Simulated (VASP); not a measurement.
# HgH (P4/mmm) in VASP: further runs

HgH is run at these levels: PBE; tasks: single point, relaxation of cell and atoms.

Everything below comes from runs of VASP 6.6.1. Logs are shortened: lines on timing, memory, paths and dates and some standing lists are left out, and cuts for length are marked.

### Step 1. The cell of the first run

The structure is tetragonal, space group P4/mmm (No. 123). Conventional cell: a = 3.097 Å, b = 3.097 Å, c = 3.826 Å, α = 90.00°, β = 90.00°, γ = 90.00°. Hg (site symmetry 4/mmm) has 8 H at 2.91 Å and 6 Hg at 3.10 to 3.83 Å within 3.9 Å. H (site symmetry 4/mmm) has 8 Hg at 2.91 Å and 6 H at 3.10 to 3.83 Å within 3.9 Å.

The cell was generated, and may not be a known phase.

### Step 2. Single point, PBE

INCAR

```
  ALGO = Normal
  EDIFF = 1E-6
  ENCUT = 500
  GGA = PE
  GGA_COMPAT = F
  ISIF = 2
  ISMEAR = 0
  LASPH = T
  LCHARG = F
  LREAL = F
  LWAVE = F
  NBANDS = 14
  NELM = 120
  PREC = Accurate
  SIGMA = 0.1
```

KPOINTS

```
k-points
0
Gamma
  6 6 4
```

POSCAR

```
HgH
1.0
    3.0965203200      0.0000000000      0.0000000000
    0.0000000000      3.0965203200      0.0000000000
    0.0000000000      0.0000000000      3.8262581300
Hg H
1 1
Direct
    0.0000000000      0.0000000000      0.0000000000
    0.5000000000      0.5000000000      0.5000000000
```

Potentials or basis: VASP PAW PBE potentials, release 64 (Hg, H).

Run with:

```sh
$ cat potpaw_PBE.64/Hg/POTCAR potpaw_PBE.64/H/POTCAR > POTCAR
$ mpirun -np 1 vasp_std > vasp.out
```

OUTCAR:

```text
EDIFF = 1E-6
   ENCUT = 500
   GGA = PE
   ISIF = 2
   ISMEAR = 0
   LASPH = T
   LREAL = F
   NELM = 120
   PREC = Accurate

 ion  position               nearest neighbor table
   1  0.000  0.000  0.000-
   2  0.500  0.500  0.500-

  LATTYP: Found a simple tetragonal cell.
 ALAT       =     3.0965203200
 C/A-ratio  =     1.2356638209

  Lattice vectors:

 A1 = (   3.0965203200,   0.0000000000,   0.0000000000)
 A2 = (   0.0000000000,   3.0965203200,   0.0000000000)
 A3 = (   0.0000000000,   0.0000000000,   3.8262581300)

Analysis of symmetry for initial positions (statically):
=====================================================================
 Subroutine PRICEL returns:
 Original cell was already a primitive cell.

 Routine SETGRP: Setting up the symmetry group for a
 simple tetragonal supercell.

 Subroutine GETGRP returns: Found 16 space group operations
 (whereof 16 operations were pure point group operations)
 out of a pool of 16 trial point group operations.

The static configuration has the point symmetry D_4h.

Analysis of symmetry for dynamics (positions and initial velocities):
=====================================================================
 Subroutine PRICEL returns:
 Original cell was already a primitive cell.

 Routine SETGRP: Setting up the symmetry group for a
 simple tetragonal supercell.

 Subroutine GETGRP returns: Found 16 space group operations
 (whereof 16 operations were pure point group operations)
 out of a pool of 16 trial point group operations.

The dynamic configuration has the point symmetry D_4h.

 Subroutine INISYM returns: Found 16 space group operations
 (whereof 16 operations are pure point group operations),
 and found     1 'primitive' translations

----------------------------------------------------------------------------------------

                                     Primitive cell

  volume of cell :      36.6878

  direct lattice vectors                    reciprocal lattice vectors
     3.096520320  0.000000000  0.000000000     0.322943142  0.000000000  0.000000000
     0.000000000  3.096520320  0.000000000     0.000000000  0.322943142  0.000000000
     0.000000000  0.000000000  3.826258130     0.000000000  0.000000000  0.261351944

  length of vectors
     3.096520320  3.096520320  3.826258130     0.322943142  0.322943142  0.261351944

  position of ions in fractional coordinates (direct lattice)
     0.000000000  0.000000000  0.000000000
     0.500000000  0.500000000  0.500000000

  ion indices of the primitive-cell ions
   primitive index   ion index
                 1           1
                 2           2

----------------------------------------------------------------------------------------

 KPOINTS: k-points

Automatic generation of k-mesh.
 Grid dimensions read from file:
 generate k-points for:    6    6    4

 Generating k-lattice:

  Cartesian coordinates                     Fractional coordinates (reciprocal lattice)
     0.053823857  0.000000000  0.000000000     0.166666667  0.000000000  0.000000000
     0.000000000  0.053823857  0.000000000     0.000000000  0.166666667  0.000000000
     0.000000000  0.000000000  0.065337986     0.000000000  0.000000000  0.250000000

  Length of vectors
     0.053823857  0.053823857  0.065337986

  Shift w.r.t. Gamma in fractional coordinates (k-lattice)
     0.000000000  0.000000000  0.000000000

 Subroutine IBZKPT returns following result:
 ===========================================

 Found     30 irreducible k-points:

 Following reciprocal coordinates:
            Coordinates               Weight
  0.000000  0.000000  0.000000      1.000000
  0.166667  0.000000  0.000000      4.000000
  0.333333  0.000000  0.000000      4.000000
  0.500000  0.000000  0.000000      2.000000
  0.166667  0.166667  0.000000      4.000000
  0.333333  0.166667  0.000000      8.000000
[... 16 lines left out ...]
  0.333333  0.000000  0.500000      4.000000
  0.500000  0.000000  0.500000      2.000000
 [... further k-points ...]
   k-points           NKPTS =     30   k-points in BZ     NKDIM =     30   number of bands    NBANDS=     14
   number of dos      NEDOS =    301   number of ions     NIONS =      2
   total plane-waves  NPLWV =  16128
   dimension x,y,z NGX =    24 NGY =   24 NGZ =   28
   dimension x,y,z NGXF=    48 NGYF=   48 NGZF=   56
   ions per type =               1   1
   NGX,Y,Z   is equivalent  to a cutoff of  12.89, 12.89, 12.17 a.u.
   NGXF,Y,Z  is equivalent  to a cutoff of  25.77, 25.77, 24.33 a.u.
 SYSTEM =  unknown system
   PREC   = accura    normal or accurate (medium, high low for compatibility)
   ISTART =      0    job   : 0-new  1-cont  2-samecut
   ICHARG =      2    charge: 1-file 2-atom 10-const
   ISPIN  =      1    spin polarized calculation?
   LNONCOLLINEAR =      F non collinear calculations
   LSORBIT =      F    spin-orbit coupling
   LASPH  =      T    aspherical Exc in radial PAW
   ENCUT  =  500.0 eV  36.75 Ry    6.06 a.u.   5.65  5.65  6.98*2*pi/ulx,y,z
   NELM   =    120;   NELMIN=  2; NELMDL= -5     # of ELM steps
   EDIFF  = 0.1E-05   stopping-criterion for ELM
   LREAL  =      F    real-space projection
   EDIFFG = 0.1E-04   stopping-criterion for IOM
   NSW    =      0    number of steps for IOM
   IBRION =     -1    ionic relax: 0-MD 1-quasi-New 2-CG
   NFREE  =      0    steps in history (QN), initial steepest desc. (CG)
   ISIF   =      2    stress and relaxation
   ISYM   =      2    0-nonsym 1-usesym 2-fastsym
   POTIM  = 0.5000    time-step for ionic-motion
   TEBEG  =    0.0;   TEEND  =   0.0 temperature during run
   PSTRESS=    0.0 pullay stress
   NELECT =      13.0000    total number of electrons
   NUPDOWN=      -1.0000    fix difference up-down
   EMIN   =  10.00;   EMAX   =-10.00  energy-range for DOS
   EFERMI =   0.00;   METHOD = LEGACY
   ISMEAR =     0;   SIGMA  =   0.10  broadening in eV -4-tet -1-fermi 0-gaus
   EFERMI_NEDOS =   21; number of points for ismear=-14 and -15
   IALGO  =     38    algorithm
   IMIX   =      4    mixing-type and parameters
     AMIX     =   0.40;   BMIX     =  1.00
     AMIX_MAG =   1.60;   BMIX_MAG =  1.00
  volume/ion in A,a.u.               =      18.34       123.79
  Fermi-wavevector in a.u.,A,eV,Ry     =   1.158462  2.189176 18.259493  1.342035
  Thomas-Fermi vector in A             =   2.295064
   LORBIT       =      0    0 simple, 1 ext, 2 COOP (PROOUT), +10 PAW based schemes
   GGA     = PE    functional components
   LHFCALC =     F    Hartree Fock is set to
   AEXX    =    0.0000 exact exchange contribution
   IVDW    =     0    specifies the selected vdW correction
   LEPSILON=     F    determine dielectric tensor
   LRPA    =     F    only Hartree local field effects (RPA)
 non-spin polarized calculation
 Gauss-broadening in eV      SIGMA  =   0.10
  energy-cutoff  :      500.00
  volume of cell :       36.69
 maximum number of plane-waves:       944
 NGX is ok and might be reduce to    24

 number of electron      12.9999995 magnetization

 Free energy of the ion-electron system (eV)
  ---------------------------------------------------
  ext. energy  EPLUGINS =         0.00000000
  ---------------------------------------------------
  free energy    TOTEN  =        -1.60170292 eV

  energy without entropy =       -1.59447364  energy(sigma->0) =       -1.59808828

 E-fermi :  -0.0502     XC(G=0):  -9.3594

 val. band max:       -0.0632299276   @ k =   0.5000   0.3333   0.2500
 cond. band min:      -0.0219612931   @ k =   0.5000   0.5000   0.2500
 fundamental gap:      0.0412686345
 Fermi energy:        -0.0501887496

 k-point     1 :       0.0000    0.0000    0.0000
  band No.  band energies     occupation
      1      -7.3255      2.00000
      2      -6.9645      2.00000
      3      -6.3321      2.00000
      4      -5.4363      2.00000
      5      -5.4363      2.00000
      6      -5.2660      2.00000
      7       1.9982      0.00000
      8       4.9962      0.00000
      9      10.3593      0.00000
     10      10.3593      0.00000
     11      12.1245      0.00000
     12      14.8562      0.00000
     13      19.7938      0.00000
     14      20.6951      0.00000

 k-point     2 :       0.1667    0.0000    0.0000
  band No.  band energies     occupation
      1      -7.0109      2.00000
      2      -6.5937      2.00000
      3      -6.2156      2.00000
      4      -5.6223      2.00000
      5      -5.4208      2.00000
      6      -5.4042      2.00000
      7       1.6713      0.00000
      8       5.6353      0.00000
      9       7.6081      0.00000
     10      11.0080      0.00000
     11      13.0209      0.00000
     12      16.0530      0.00000
     13      17.6700      0.00000
     14      18.5285      0.00000

 k-point     3 :       0.3333    0.0000    0.0000
  band No.  band energies     occupation
      1      -6.8017      2.00000
      2      -5.9638      2.00000
      3      -5.9551      2.00000
      4      -5.6670      2.00000
      5      -5.3897      2.00000
      6      -4.9446      2.00000
      7       0.1955      0.00051
      8       5.4443      0.00000
      9       7.2627      0.00000
     10      12.7338      0.00000
     11      12.7942      0.00000
     12      13.9445      0.00000
     13      14.1978      0.00000
     14      19.2106      0.00000
[... 324 lines left out ...]
 k-point    23 :       0.3333    0.0000    0.5000
  band No.  band energies     occupation
      1      -6.7474      2.00000
      2      -6.4028      2.00000
      3      -5.6542      2.00000
      4      -5.5323      2.00000
      5      -5.4703      2.00000
      6      -2.7057      2.00000
      7      -1.5873      2.00000
      8       3.9432      0.00000
      9       4.1663      0.00000
     10      13.8976      0.00000
     11      14.9360      0.00000
     12      16.4672      0.00000
     13      16.6175      0.00000
     14      18.4899      0.00000

 k-point    24 :       0.5000    0.0000    0.5000
  band No.  band energies     occupation
      1      -6.6945      2.00000
      2      -6.5975      2.00000
      3      -5.7774      2.00000
      4      -5.4507      2.00000
      5      -5.2219      2.00000
      6      -0.6025      2.00000
      7      -0.4199      2.00000
      8       0.9150      0.00000
      9       2.2907      0.00000
     10      15.0268      0.00000
     11      16.2099      0.00000
     12      16.4762      0.00000
     13      17.1485      0.00000
     14      17.5953      0.00000

 [... further k-points ...]
[... 5 lines left out ...]
  --------------------------------------------------------------------------------------
  -------------------------------------------------------------------------------------
  Total       -1.0572538     -1.0572538     -1.3277446      0.0000000     -0.0000000      0.0000000
  in kB      -46.1708325    -46.1708325    -57.9833071      0.0000000     -0.0000000      0.0000000
  external PRESSURE =     -50.1083241 kB  Pullay stress =       0.0000000 kB

 VOLUME and BASIS-vectors are now :
 -----------------------------------------------------------------------------
  energy-cutoff  :      500.00
  volume of cell :       36.69
      direct lattice vectors                 reciprocal lattice vectors
     3.096520320  0.000000000  0.000000000     0.322943142  0.000000000  0.000000000
     0.000000000  3.096520320  0.000000000     0.000000000  0.322943142  0.000000000
     0.000000000  0.000000000  3.826258130     0.000000000  0.000000000  0.261351944

 POSITION                                       TOTAL-FORCE (eV/Angst)
 -----------------------------------------------------------------------------------
      0.00000      0.00000      0.00000         0.000000      0.000000      0.000000
      1.54826      1.54826      1.91313         0.000000      0.000000      0.000000
 -----------------------------------------------------------------------------------
    total drift:                                0.000000      0.000000      0.000000

  FREE ENERGIE OF THE ION-ELECTRON SYSTEM (eV)
  ---------------------------------------------------
  free  energy   TOTEN  =        -1.6017029151 eV

  energy  without entropy=       -1.5944736387  energy(sigma->0) =       -1.59808828
```

Wall time 13 s (1 thread of Intel Xeon (Emerald Rapids), shared host); peak memory 0.15 GiB.

What came out:

```
Free energy            : -1.6017 eV
Pressure               : -5.0 GPa
Band gap on the k mesh : zero (an odd number of electrons rules out a gap without spin polarisation)
```

Caveat: the k points lie up to 0.41 Å⁻¹ apart, too coarse for converged energies and pressures of a metal; spin-orbit coupling is left out, which moves the levels of the heavy elements; an odd number of electrons without spin polarisation forces a metal; a magnetic or distorted state may lie lower.

### Step 3. Relaxation of cell and atoms, PBE

INCAR

```
PREC     = Accurate       # precision mode
ENCUT    = 500            # plane-wave cutoff, eV
EDIFF    = 1E-7           # SCF threshold, eV
ISMEAR   = 0              # smearing method
SIGMA    = 0.1            # smearing width, eV
LREAL    = False          # projectors in reciprocal space
LASPH    = True           # aspherical terms in the spheres
NELM     = 120            # most SCF steps
ALGO     = Normal         # electronic algorithm
ISIF     = 3              # what is computed and relaxed
LWAVE    = False          # write WAVECAR
LCHARG   = False          # write CHGCAR
GGA      = PE             # functional
IBRION   = 2              # ionic algorithm
NSW      = 90             # ionic steps
EDIFFG   = -0.04          # ionic threshold
GGA_COMPAT= False        
NELMIN   = 4
```

KPOINTS

```
regular mesh
0
Gamma
  6 6 4
```

POSCAR is that of step 2.

Potentials or basis: VASP PAW PBE potentials, release 64 (Hg, H).

Run with:

```sh
$ cat potpaw_PBE.64/Hg/POTCAR potpaw_PBE.64/H/POTCAR > POTCAR
$ mpirun -np 1 vasp_std > vasp.out
```

It took 1.7 min on 1 thread of Intel Xeon 8481C, shared host; peak memory 0.16 GiB.

It converged, with:

* Free energy: -1.8605 eV
* Relaxed volume: 14.54 Å³/atom
* Relaxed cell: a = 3.080 Å, b = 3.080 Å, c = 3.065 Å, α = 90.00°, β = 90.00°, γ = 90.00°
* Space group after relaxing (to 0.1 Å): Pm-3m (No. 221)
* Energy gained by relaxing: 129.4 meV/atom
* Ionic steps: 14
* Pressure after relaxing: 0.0 GPa
* Band gap on the k mesh: zero (an odd number of electrons rules out a gap without spin polarisation)

Step by step:
| step | energy change (eV) | largest force (eV/Å) | pressure (GPa) | volume (Å³) |
| --- | --- | --- | --- | --- |
| 1 | 0.0000 | 0.0000 | -5.01 | 36.69 |
| 2 | -0.0809 | 0.0000 | -3.37 | 33.73 |
| 3 | -0.1206 | 0.0000 | -0.90 | 31.06 |
| 4 | -0.1232 | 0.0000 | 0.58 | 30.04 |
| 5 | -0.1235 | 0.0000 | 0.18 | 30.28 |
| 6 | -0.1369 | 0.0000 | 0.22 | 30.08 |
| 7 | -0.1855 | 0.0000 | 0.47 | 29.41 |
| 8 | -0.2334 | 0.0000 | 3.29 | 27.78 |
| 9 | -0.2557 | 0.0000 | 1.25 | 28.45 |
| 10 | -0.2556 | 0.0000 | 1.46 | 28.35 |
| 11 | -0.2526 | 0.0000 | -0.94 | 29.76 |
| 12 | -0.2578 | 0.0000 | 0.48 | 28.85 |
| 13 | -0.2582 | 0.0000 | -0.35 | 29.27 |
| 14 | -0.2588 | 0.0000 | 0.01 | 29.08 |

Final structure:
```cif
data_structure
_symmetry_space_group_name_H-M 'P 1'
_symmetry_Int_Tables_number 1
_cell_length_a 3.0804
_cell_length_b 3.0804
_cell_length_c 3.0648
_cell_angle_alpha 90.000
_cell_angle_beta 90.000
_cell_angle_gamma 90.000
_cell_volume 29.08
loop_
_atom_site_label
_atom_site_type_symbol
_atom_site_fract_x
_atom_site_fract_y
_atom_site_fract_z
_atom_site_occupancy
Hg1 Hg 0.00000 0.00000 0.00000 1
H1 H 0.50000 0.50000 0.50000 1
```

Levels at points of the mesh, in eV from the Fermi level:
```tsv
k point	band 3	band 4	band 5	band 6	band 7	band 8	band 9	band 10
(0.00, 0.00, 0.00)	-7.67	-5.87	-5.86	-5.86	3.33	8.73	8.73	8.89
(0.50, 0.00, 0.00)	-6.45	-6.44	-5.81	-4.78	-3.06	7.05	12.82	13.54
(0.50, 0.50, 0.00)	-6.33	-6.33	-5.35	-0.42	0.22	1.00	1.00	15.63
(0.00, 0.00, 0.50)	-6.46	-6.46	-5.81	-4.76	-2.99	6.99	12.89	12.89
(0.50, 0.00, 0.50)	-6.36	-6.34	-5.34	-0.41	0.29	1.01	1.05	15.56
(0.50, 0.50, 0.50)	-7.27	-5.32	-5.30	-0.97	3.93	4.42	4.48	4.48
```

Caveat: the k points lie up to 0.51 Å⁻¹ apart in the final cell, too coarse for converged energies and pressures of a metal; the volume moved by over 15 % at a fixed basis, so the end points are rough; spin-orbit coupling is left out, which moves the levels of the heavy elements; an odd number of electrons without spin polarisation forces a metal; a magnetic or distorted state may lie lower.

The gap in the log of VASP goes by the Fermi energy; the results here count the filled bands.